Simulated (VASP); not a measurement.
# Y (P6_3/mmc) in VASP: a series of runs, part 2 of 2

VASP 6.6.1. The steps go on from the part before.

## Step 3: Single point, PBEsol

INCAR reads:

```
SYSTEM = Y
PREC     = Accurate       ! precision mode
ENCUT    = 520            ! plane-wave cutoff, eV
EDIFF    = 1E-7           ! SCF threshold, eV
ISMEAR   = 0              ! smearing method
SIGMA    = 0.15           ! smearing width, eV
LREAL    = .FALSE.        ! projectors in reciprocal space
LASPH    = .TRUE.         ! aspherical terms in the spheres
NELM     = 100            ! most SCF steps
ALGO     = Fast           ! electronic algorithm
ISIF     = 2              ! what is computed and relaxed
LWAVE    = .FALSE.        ! write WAVECAR
LCHARG   = .FALSE.        ! write CHGCAR
GGA      = PS             ! functional
NBANDS   = 18             ! bands
```

KPOINTS reads:

```
Automatic mesh
0
G
  24 24 12
  0 0 0
```

POSCAR reads:

```
Y
1.0
    3.3853927547      0.0000000000      0.0000000000
   -1.6926963773      2.9318361274      0.0000000000
    0.0000000000      0.0000000000      6.3076818175
Y
2
Direct
    0.3333333333      0.6666666667      0.2500000000
    0.6666666667      0.3333333333      0.7500000000
```

Potentials or basis: VASP PAW PBE potentials, release 64 (Y_sv).

The run is started by

```console
$ cat potpaw_PBE.64/Y_sv/POTCAR > POTCAR
$ mpirun -np 1 vasp_std > vasp.out
```

OUTCAR:

```text
SYSTEM = Y
   PREC = Accurate
   ENCUT = 520
   EDIFF = 1E-7
   ISMEAR = 0
   LREAL = .FALSE.
   LASPH = .TRUE.
   NELM = 100
   ISIF = 2
   GGA = PS

 ion  position               nearest neighbor table
   1  0.333  0.667  0.250-   2 3.71   2 3.71   2 3.71   2 3.71   2 3.71   2 3.71
   2  0.667  0.333  0.750-   1 3.71   1 3.71   1 3.71   1 3.71   1 3.71   1 3.71

  LATTYP: Found a hexagonal cell.
 ALAT       =     3.3853927547
 C/A-ratio  =     1.8632053279

  Lattice vectors:

 A1 = (   3.3853927547,   0.0000000000,   0.0000000000)
 A2 = (  -1.6926963773,   2.9318361274,   0.0000000000)
 A3 = (   0.0000000000,   0.0000000000,   6.3076818175)

Analysis of symmetry for initial positions (statically):
=====================================================================
 Subroutine PRICEL returns:
 Original cell was already a primitive cell.

 Routine SETGRP: Setting up the symmetry group for a
 hexagonal supercell.

 Subroutine GETGRP returns: Found 24 space group operations
 (whereof 12 operations were pure point group operations)
 out of a pool of 24 trial point group operations.

The static configuration has the point symmetry D_3d.
 The point group associated with its full space group is D_6h.

Analysis of symmetry for dynamics (positions and initial velocities):
=====================================================================
 Subroutine PRICEL returns:
 Original cell was already a primitive cell.

 Routine SETGRP: Setting up the symmetry group for a
 hexagonal supercell.

 Subroutine GETGRP returns: Found 24 space group operations
 (whereof 12 operations were pure point group operations)
 out of a pool of 24 trial point group operations.

The dynamic configuration has the point symmetry D_3d.
 The point group associated with its full space group is D_6h.

 Subroutine INISYM returns: Found 24 space group operations
 (whereof 12 operations are pure point group operations),
 and found     1 'primitive' translations

----------------------------------------------------------------------------------------

                                     Primitive cell

  volume of cell :      62.6064

  direct lattice vectors                    reciprocal lattice vectors
     3.385392755  0.000000000  0.000000000     0.295386702  0.170541592  0.000000000
    -1.692696377  2.931836127  0.000000000     0.000000000  0.341083184  0.000000000
     0.000000000  0.000000000  6.307681817     0.000000000  0.000000000  0.158536849

  length of vectors
     3.385392755  3.385392755  6.307681817     0.341083184  0.341083184  0.158536849

  position of ions in fractional coordinates (direct lattice)
     0.333333333  0.666666667  0.250000000
     0.666666667  0.333333333  0.750000000

  ion indices of the primitive-cell ions
   primitive index   ion index
                 1           1
                 2           2

----------------------------------------------------------------------------------------

 KPOINTS: Automatic mesh

Automatic generation of k-mesh.
 Grid dimensions read from file:
 generate k-points for:   24   24   12

 Generating k-lattice:

  Cartesian coordinates                     Fractional coordinates (reciprocal lattice)
     0.012307779  0.007105900  0.000000000     0.041666667 -0.000000000  0.000000000
     0.000000000  0.014211799  0.000000000     0.000000000  0.041666667  0.000000000
     0.000000000  0.000000000  0.013211404     0.000000000  0.000000000  0.083333333

  Length of vectors
     0.014211799  0.014211799  0.013211404

  Shift w.r.t. Gamma in fractional coordinates (k-lattice)
     0.000000000  0.000000000  0.000000000

 Subroutine IBZKPT returns following result:
 ===========================================

 Found    427 irreducible k-points:

 Following reciprocal coordinates:
            Coordinates               Weight
  0.000000  0.000000  0.000000      1.000000
  0.041667 -0.000000  0.000000      6.000000
  0.083333  0.000000  0.000000      6.000000
  0.125000 -0.000000  0.000000      6.000000
  0.166667 -0.000000  0.000000      6.000000
  0.208333 -0.000000  0.000000      6.000000
[... 16 lines left out ...]
  0.416667  0.041667  0.000000     12.000000
  0.458333  0.041667  0.000000     12.000000
 [... further k-points ...]
   k-points           NKPTS =    427   k-points in BZ     NKDIM =    427   number of bands    NBANDS=     18
   number of dos      NEDOS =    301   number of ions     NIONS =      2
   total plane-waves  NPLWV =  37632
   dimension x,y,z NGX =    28 NGY =   28 NGZ =   48
   dimension x,y,z NGXF=    56 NGYF=   56 NGZF=   96
   ions per type =               2
   NGX,Y,Z   is equivalent  to a cutoff of  13.75, 13.75, 12.65 a.u.
   NGXF,Y,Z  is equivalent  to a cutoff of  27.50, 27.50, 25.30 a.u.
 SYSTEM =  Y
   PREC   = accura    normal or accurate (medium, high low for compatibility)
   ISTART =      0    job   : 0-new  1-cont  2-samecut
   ICHARG =      2    charge: 1-file 2-atom 10-const
   ISPIN  =      1    spin polarized calculation?
   LNONCOLLINEAR =      F non collinear calculations
   LSORBIT =      F    spin-orbit coupling
   LASPH  =      T    aspherical Exc in radial PAW
   ENCUT  =  520.0 eV  38.22 Ry    6.18 a.u.   6.29  6.29 11.73*2*pi/ulx,y,z
   NELM   =    100;   NELMIN=  2; NELMDL= -5     # of ELM steps
   EDIFF  = 0.1E-06   stopping-criterion for ELM
   LREAL  =      F    real-space projection
   EDIFFG = 0.1E-05   stopping-criterion for IOM
   NSW    =      0    number of steps for IOM
   IBRION =     -1    ionic relax: 0-MD 1-quasi-New 2-CG
   NFREE  =      0    steps in history (QN), initial steepest desc. (CG)
   ISIF   =      2    stress and relaxation
   ISYM   =      2    0-nonsym 1-usesym 2-fastsym
   POTIM  = 0.5000    time-step for ionic-motion
   TEBEG  =    0.0;   TEEND  =   0.0 temperature during run
   PSTRESS=    0.0 pullay stress
   NELECT =      22.0000    total number of electrons
   NUPDOWN=      -1.0000    fix difference up-down
   EMIN   =  10.00;   EMAX   =-10.00  energy-range for DOS
   EFERMI =   0.00;   METHOD = LEGACY
   ISMEAR =     0;   SIGMA  =   0.15  broadening in eV -4-tet -1-fermi 0-gaus
   EFERMI_NEDOS =   21; number of points for ismear=-14 and -15
   IALGO  =     68    algorithm
   IMIX   =      4    mixing-type and parameters
     AMIX     =   0.40;   BMIX     =  1.00
     AMIX_MAG =   1.60;   BMIX_MAG =  1.00
  volume/ion in A,a.u.               =      31.30       211.24
  Fermi-wavevector in a.u.,A,eV,Ry     =   1.155251  2.183107 18.158390  1.334604
  Thomas-Fermi vector in A             =   2.291881
   LORBIT       =      0    0 simple, 1 ext, 2 COOP (PROOUT), +10 PAW based schemes
   GGA     = PS    functional components
   LHFCALC =     F    Hartree Fock is set to
   AEXX    =    0.0000 exact exchange contribution
   IVDW    =     0    specifies the selected vdW correction
   LEPSILON=     F    determine dielectric tensor
   LRPA    =     F    only Hartree local field effects (RPA)
 non-spin polarized calculation
 RMM-DIIS sequential band-by-band and
 Gauss-broadening in eV      SIGMA  =   0.15
  energy-cutoff  :      520.00
  volume of cell :       62.61
 maximum number of plane-waves:      1709
 NGX is ok and might be reduce to    28

 number of electron      22.0000000 magnetization

 Free energy of the ion-electron system (eV)
  ---------------------------------------------------
  ext. energy  EPLUGINS =         0.00000000
  ---------------------------------------------------
  free energy    TOTEN  =       -13.44334147 eV

  energy without entropy =      -13.39935248  energy(sigma->0) =      -13.42134697

 E-fermi :   3.1226     XC(G=0):  -9.7139

 val. band max:        3.1214839692   @ k =   0.3333   0.0833   0.4167
 cond. band min:       3.1225720239   @ k =   0.0417   0.0417   0.2500
 fundamental gap:      0.0010880547
 Fermi energy:         3.1225665723

 k-point     1 :       0.0000    0.0000    0.0000
  band No.  band energies     occupation
      1     -39.3787      2.00000
      2     -39.3360      2.00000
      3     -19.5983      2.00000
      4     -19.1392      2.00000
      5     -19.0321      2.00000
      6     -19.0321      2.00000
[... 10 lines left out ...]
     17       7.0141      0.00000
     18       7.0141      0.00000
[... 463 lines left out ...]
 k-point    24 :       0.4583    0.0417    0.0000
  band No.  band energies     occupation
      1     -39.2759      2.00000
      2     -39.2621      2.00000
      3     -19.7702      2.00000
      4     -19.7105      2.00000
      5     -19.3264      2.00000
      6     -19.2263      2.00000
[... 10 lines left out ...]
     17       8.2699      0.00000
     18       8.8390      0.00000

 [... further k-points ...]

------------------------ aborting loop because EDIFF is reached ----------------------------------------

  FORCE on cell =-STRESS in cart. coord.  units (eV):
  Direction    XX          YY          ZZ          XY          YZ          ZX
  --------------------------------------------------------------------------------------
  -------------------------------------------------------------------------------------
  Total        1.1943050      1.1943050     -2.2834067      0.0000000      0.0000000      0.0000000
  in kB       30.5637970     30.5637970    -58.4353054      0.0000000      0.0000000      0.0000000
  external PRESSURE =       0.8974296 kB  Pullay stress =       0.0000000 kB

 VOLUME and BASIS-vectors are now :
 -----------------------------------------------------------------------------
  energy-cutoff  :      520.00
  volume of cell :       62.61
      direct lattice vectors                 reciprocal lattice vectors
     3.385392755  0.000000000  0.000000000     0.295386702  0.170541592  0.000000000
    -1.692696377  2.931836127  0.000000000     0.000000000  0.341083184  0.000000000
     0.000000000  0.000000000  6.307681817     0.000000000  0.000000000  0.158536849

 POSITION                                       TOTAL-FORCE (eV/Angst)
 -----------------------------------------------------------------------------------
     -0.00000      1.95456      1.57692         0.000000     -0.000000      0.000000
      1.69270      0.97728      4.73076        -0.000000      0.000000      0.000000
 -----------------------------------------------------------------------------------
    total drift:                               -0.000000      0.000000     -0.000000

  FREE ENERGIE OF THE ION-ELECTRON SYSTEM (eV)
  ---------------------------------------------------
  free  energy   TOTEN  =       -13.4433414658 eV

  energy  without entropy=      -13.3993524813  energy(sigma->0) =      -13.42134697
```

It took 6.8 min on 1 thread of Intel Xeon 6975P-C (Granite Rapids), shared host; peak memory 0.55 GiB.

What came out:

```
Free energy            : -13.4433 eV
Pressure               : 0.1 GPa
Band gap on the k mesh : zero (bands 11 and 12 overlap by 0.60 eV)
```

Levels at points of the mesh, in eV from the Fermi level:
| k point | band 9 | band 10 | band 11 | band 12 | band 13 | band 14 |
| --- | --- | --- | --- | --- | --- | --- |
| (0.00, 0.00, 0.00) | -4.77 | -2.30 | 0.08 | 0.86 | 1.99 | 1.99 |
| (0.50, 0.00, 0.00) | -1.62 | -1.36 | -1.07 | 0.52 | 0.80 | 1.51 |
| (0.00, 0.00, 0.50) | -3.61 | -3.61 | 0.27 | 0.27 | 2.05 | 2.05 |
| (0.50, 0.00, 0.50) | -1.75 | -1.75 | -0.30 | -0.30 | 1.67 | 1.67 |

Caveat: the stress differs along the axes, from -6 to 3 GPa; the PAW data sets were made with another functional, which shifts forces and pressure a little.

## Step 4: Single point, PBEsol

INCAR reads:

```
PREC     = Accurate       # precision mode
ENCUT    = 520            # plane-wave cutoff, eV
EDIFF    = 1E-7           # SCF threshold, eV
ISMEAR   = 0              # smearing method
SIGMA    = 0.15           # smearing width, eV
LREAL    = False          # projectors in reciprocal space
LASPH    = True           # aspherical terms in the spheres
NELM     = 80             # most SCF steps
ALGO     = Fast           # electronic algorithm
ISIF     = 2              # what is computed and relaxed
LWAVE    = False          # write WAVECAR
LCHARG   = False          # write CHGCAR
GGA      = PS             # functional
NBANDS   = 18             # bands
```

KPOINTS reads:

```
Automatic mesh
0
Gamma
  24 24 12
```

POSCAR reads:

```
Y
1.0
    3.6989080317      0.0000000000      0.0000000000
   -1.8494540158      3.2033483218      0.0000000000
    0.0000000000      0.0000000000      5.2837326165
Y
2
Direct
    0.3333333333      0.6666666667      0.2500000000
    0.6666666667      0.3333333333      0.7500000000
```

Potentials or basis: VASP PAW PBE potentials, release 64 (Y_sv).

The run is started by

```console
$ cat potpaw_PBE.64/Y_sv/POTCAR > POTCAR
$ mpirun -np 1 vasp_std > vasp.out
```

OUTCAR:

```text
PREC = Accurate
   ENCUT = 520
   EDIFF = 1E-7
   ISMEAR = 0
   LREAL = False
   LASPH = True
   NELM = 80
   ISIF = 2
   GGA = PS

 ion  position               nearest neighbor table
   1  0.333  0.667  0.250-   2 3.40   2 3.40   2 3.40   2 3.40   2 3.40   2 3.40
   2  0.667  0.333  0.750-   1 3.40   1 3.40   1 3.40   1 3.40   1 3.40   1 3.40

  LATTYP: Found a hexagonal cell.
 ALAT       =     3.6989080317
 C/A-ratio  =     1.4284574180

  Lattice vectors:

[... 694 lines left out ...]

------------------------ aborting loop because EDIFF is reached ----------------------------------------

  FORCE on cell =-STRESS in cart. coord.  units (eV):
  Direction    XX          YY          ZZ          XY          YZ          ZX
  --------------------------------------------------------------------------------------
  -------------------------------------------------------------------------------------
  Total       -0.6603527     -0.6603527      1.3265753     -0.0000000      0.0000000     -0.0000000
  in kB      -16.8992714    -16.8992714     33.9487630     -0.0000000      0.0000000     -0.0000000
  external PRESSURE =       0.0500734 kB  Pullay stress =       0.0000000 kB

 VOLUME and BASIS-vectors are now :
 -----------------------------------------------------------------------------
  energy-cutoff  :      520.00
  volume of cell :       62.61
      direct lattice vectors                 reciprocal lattice vectors
     3.698908032  0.000000000  0.000000000     0.270350058  0.156086679  0.000000000
    -1.849454016  3.203348322  0.000000000     0.000000000  0.312173357  0.000000000
     0.000000000  0.000000000  5.283732617     0.000000000  0.000000000  0.189260145

 POSITION                                       TOTAL-FORCE (eV/Angst)
 -----------------------------------------------------------------------------------
     -0.00000      2.13557      1.32093         0.000000     -0.000000      0.000000
      1.84945      1.06778      3.96280        -0.000000      0.000000      0.000000
 -----------------------------------------------------------------------------------
    total drift:                               -0.000000      0.000000     -0.000000

  FREE ENERGIE OF THE ION-ELECTRON SYSTEM (eV)
  ---------------------------------------------------
  free  energy   TOTEN  =       -13.6041635706 eV

  energy  without entropy=      -13.5675514167  energy(sigma->0) =      -13.58585749
```

OSZICAR:

```text
N       E                     dE             d eps       ncg     rms          rms(c)
DAV:   1     0.882342985526E+02    0.88234E+02   -0.11340E+04 15372   0.117E+03
DAV:   2    -0.651353127011E+01   -0.94748E+02   -0.93017E+02 19050   0.260E+02
DAV:   3    -0.138299134406E+02   -0.73164E+01   -0.72574E+01 26632   0.434E+01
[... 13 lines left out ...]
RMM:  17    -0.136041623530E+02   -0.12126E-05   -0.11522E-05 25733   0.103E-02    0.370E-03
RMM:  18    -0.136041631024E+02   -0.74937E-06   -0.59532E-06 22557   0.671E-03    0.337E-03
RMM:  19    -0.136041633490E+02   -0.24654E-06   -0.28470E-06 18912   0.430E-03    0.405E-04
RMM:  20    -0.136041634952E+02   -0.14624E-06   -0.15313E-06 16129   0.298E-03    0.545E-04
RMM:  21    -0.136041635706E+02   -0.75418E-07   -0.79611E-07 13973   0.213E-03
   1 F= -.13604164E+02 E0= -.13585857E+02  d E =-.366122E-01
```

Wall time 5.6 min (1 thread of Intel Xeon 6975P-C (Granite Rapids), shared host); peak memory 0.53 GiB.

What came out:

```yaml
Free_energy: -13.6042 eV
Pressure: 0.0 GPa
Band_gap_on_the_k_mesh: zero (bands 11 and 12 overlap by 2.22 eV)
```

Levels at points of the mesh, in eV from the Fermi level:
```csv
k point,band 7,band 8,band 9,band 10,band 11,band 12,band 13,band 14,band 15,band 16
"(0.00, 0.00, 0.00)",-22.17,-22.07,-4.72,-1.82,1.63,1.63,1.78,2.39,2.39,2.47
"(0.50, 0.00, 0.00)",-22.32,-22.20,-1.76,-1.29,-0.69,-0.23,1.09,1.93,2.61,4.82
"(0.00, 0.00, 0.50)",-22.26,-22.26,-3.02,-3.02,1.38,1.38,1.39,1.39,1.39,1.39
"(0.50, 0.00, 0.50)",-22.24,-22.24,-1.66,-1.66,0.26,0.26,1.58,1.58,2.59,2.59
```

Caveat: the stress differs along the axes, from -2 to 3 GPa; the PAW data sets were made with another functional, which shifts forces and pressure a little.

## Step 5: The runs side by side

| cell | further INCAR settings | gap on the mesh (eV) | pressure (GPa) |
| --- | --- | --- | --- |
| a = 3.798, b = 3.798, c = 5.012 Å, angles 90.0, 90.0, 120.0°, 2 atoms | ALGO = Fast; EDIFF = 1e-06; NBANDS = 18 | none | 0.1 |
| a = 3.385, b = 3.385, c = 6.308 Å, angles 90.0, 90.0, 120.0°, 2 atoms | ALGO = Fast; EDIFF = 1e-07; NBANDS = 18 | none | 0.1 |
| a = 3.699, b = 3.699, c = 5.284 Å, angles 90.0, 90.0, 120.0°, 2 atoms | ALGO = Fast; EDIFF = 1e-07; NBANDS = 18 | none | 0.0 |

Alike in all rows: task single point; level PBEsol; potentials or basis VASP PAW PBE potentials, release 64 (Y_sv); no spin polarisation; k mesh 24 × 24 × 12; cutoff (eV) 520; smearing gaussian 0.15 eV.

Caveats: the PAW data sets were made with another functional, which shifts forces and pressure a little; the stress differs along the axes, from -3 to 6 GPa (at least some runs); the stress differs along the axes, from -6 to 3 GPa (at least some runs); the stress differs along the axes, from -2 to 3 GPa (at least some runs).

Total energies depend on the potentials used, so only differences within one code and one set of settings carry meaning.
